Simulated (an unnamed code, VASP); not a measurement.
One calculation of Ti5N2O3, two programs

File INCAR:

```
SYSTEM = Ti5N2O3
PREC = Accurate
ENCUT = 600
EDIFF = 1E-7
ISMEAR = 0
SIGMA = 0.1
LREAL = .FALSE.
LASPH = .TRUE.
NELM = 200
ALGO = Normal
ISIF = 3
LWAVE = .FALSE.
LCHARG = .FALSE.
ISPIN = 2
MAGMOM = 1 1 1 1 1 0 0 0 0 0
LORBIT = 11
LMAXMIX = 4
GGA = PE
IBRION = 2
NSW = 90
EDIFFG = -0.04
GGA_COMPAT = .FALSE.
NELMIN = 4
```

KPOINTS

```
Automatic mesh
0
G
  6 6 1
  0 0 0
```

The input POSCAR:

```
Ti5N2O3
1.0
    2.9528040300      0.0000000000      0.0000000000
   -1.4764020100      2.5572033000      0.0000000000
    0.0000000000      0.0000000000     15.7708639800
Ti N O
5 2 3
Direct
    0.6666666700      0.3333333300      0.9000000000
    0.6666666700      0.3333333300      0.1000000000
    0.6666666700      0.3333333300      0.3000000000
    0.6666666700      0.3333333300      0.5000000000
    0.6666666700      0.3333333300      0.7000000000
    0.0000000000      0.0000000000      0.2000000000
    0.0000000000      0.0000000000      0.8000000000
    0.0000000000      0.0000000000      0.0000000000
    0.0000000000      0.0000000000      0.4000000000
    0.0000000000      0.0000000000      0.6000000000
```

Input for the unnamed code:

```yaml
crystal:
  lattice:
    - [2.95280403, 0.0, 0.0]
    - [-1.47640201, 2.5572033, 0.0]
    - [0.0, 0.0, 15.77086398]
  atoms:
    - { symbol: Ti, position: [0.66666667, 0.33333333, 0.9], spin: 1.0 }
    - { symbol: Ti, position: [0.66666667, 0.33333333, 0.1], spin: 1.0 }
    - { symbol: Ti, position: [0.66666667, 0.33333333, 0.3], spin: 1.0 }
    - { symbol: Ti, position: [0.66666667, 0.33333333, 0.5], spin: 1.0 }
    - { symbol: Ti, position: [0.66666667, 0.33333333, 0.7], spin: 1.0 }
    - { symbol: "N", position: [0.0, 0.0, 0.2] }
    - { symbol: "N", position: [0.0, 0.0, 0.8] }
    - { symbol: O, position: [0.0, 0.0, 0.0] }
    - { symbol: O, position: [0.0, 0.0, 0.4] }
    - { symbol: O, position: [0.0, 0.0, 0.6] }
basis:
  ecutwfc: 420
kpoints:
  mp_grid: { grid: [6, 6, 1] }
hamiltonian:
  xc: pbe
scf:
  occupations: { method: gaussian, width: 0.1 }
  lower_state_search: "off"
output:
  forces: true
  stress: true
  eigenvalues: true
  populations: true
magnetization:
  spin_polarized: true
relax:
  adjacent_minimum: "off"
  f_tol: 0.04
  max_steps: 70
  cell: { stress_tol: 0.4 }
```

Alike in both runs: task relaxation of cell and atoms; functional PBE; k mesh 6 × 6 × 1; occupations gaussian, width 0.1 eV; collinear spin.

|  | VASP | unnamed code |
| --- | --- | --- |
| version | VASP 6.6.1 | unnamed code |
| potentials or method | VASP PAW PBE potentials, release 64 (Ti_sv, N, O), cutoff 600 eV | scalar-relativistic, plane waves, PAW |
| valence electrons in the cell | 88 | 88 |

```csv
,VASP,unnamed code,unnamed code less VASP
"gap on the k mesh at the Fermi level, each at its own relaxed structure (eV)",none,none,-
net moment per atom (μB),0.00,0.14,+0.139
size of the moment on the site where the two differ most (μB),0.00,0.20,+0.195
relaxed volume (Å³/atom),9.82,9.82,0.000
relaxed cell length with the largest relative difference (Å),13.834,13.843,+0.0090
```

The net moments are unlike, so the other rows may belong to different states. Site moments also hang on the region over which each program counts them. A gap of «none» marks a metal or a gap that the smearing closes.

The k mesh is coarse, so the values compare programs but aren't converged. Noted on VASP's run: the volume moved by over 15 %.

Cost of the runs:

|  | unnamed code | VASP |
| --- | --- | --- |
| wall time | 179 s | not given |
| run on | 1 thread | 1 core |
| processor | Intel Xeon at 2.5 GHz (Skylake/Cascade Lake) | Intel Xeon 8259CL |
| launch command | `dft run input.yaml --threads 1 --pin off --max-ram 2560MiB --backend cpu --events-out ev --progress --plain --runs-dir out` | `mpirun -np 1 vasp_std > vasp.out` |

Each time is that of a single run on a shared host, so it is rough. The unnamed code's time covers its whole relaxation, of 9 steps. The unnamed code was a development build.
